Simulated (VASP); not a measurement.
A run of VASP 6.6.1 is set up as follows.

File POSCAR:

```
B4PdRu2
1.0
   -2.4750452313      2.4750452313      2.7662718616
    2.4750452313     -2.4750452313      2.7662718616
    2.4750452313      2.4750452313     -2.7662718616
B Ru Pd
4 2 1
Direct
    0.3233461735      0.3233461735      0.6466923469
    0.3233461735      0.6766538265      0.0000000000
    0.6766538265      0.6766538265      0.3533076531
    0.6766538265      0.3233461735      0.0000000000
    0.7500000000      0.2500000000      0.5000000000
    0.2500000000      0.7500000000      0.5000000000
    0.0000000000      0.0000000000      0.0000000000
```

INCAR.step1

```
SYSTEM = B4PdRu2
PREC = Accurate
ENCUT = 550
ISMEAR = 0
SIGMA = 0.1
LREAL = .False.
LASPH = .True.
NELM = 120
NBANDS = 34
GGA = PE
ALGO = Normal
EDIFF = 1E-5
LWAVE = .True.
LCHARG = .False.
GGA_COMPAT = .False.
```

The input INCAR.step2:

```
SYSTEM = B4PdRu2
PREC = Accurate
ENCUT = 550
EDIFF = 1E-6
ISMEAR = 0
SIGMA = 0.1
LREAL = .False.
LASPH = .True.
NELM = 120
ALGO = Normal
ISIF = 2
LWAVE = .False.
LCHARG = .False.
METAGGA = R2SCAN
LMIXTAU = .True.
NBANDS = 34
ISTART = 1
GGA_COMPAT = .False.
```

Contents of KPOINTS:

```
regular mesh
0
Gamma
  10 10 10
  0 0 0
```

Potentials or basis: VASP PAW PBE potentials, release 64 (B, Ru_pv, Pd).

The run is started by

```console
$ cat potpaw_PBE.64/B/POTCAR potpaw_PBE.64/Ru_pv/POTCAR potpaw_PBE.64/Pd/POTCAR > POTCAR
$ cp INCAR.step1 INCAR
$ mpirun -np 1 vasp_std > vasp.out
$ cp INCAR.step2 INCAR
$ mpirun -np 1 vasp_std > vasp.out
```

(1) Estimate the band gap on the k mesh.

(2) What does it give for the largest force?

(3) What does it give for the pressure?

## Answers

(1) zero (bands 25 and 26 overlap by 1.99 eV).

(2) 0.035 eV/Å.

(3) -2.9 GPa.

Caveat: the PAW data sets were made with another functional, which shifts forces and pressure a little.

Run time: the r2SCAN single point behind this (7 atoms in its input) took 28 min of wall time on one MPI rank of virtual AMD Turin. The host was shared with other jobs.
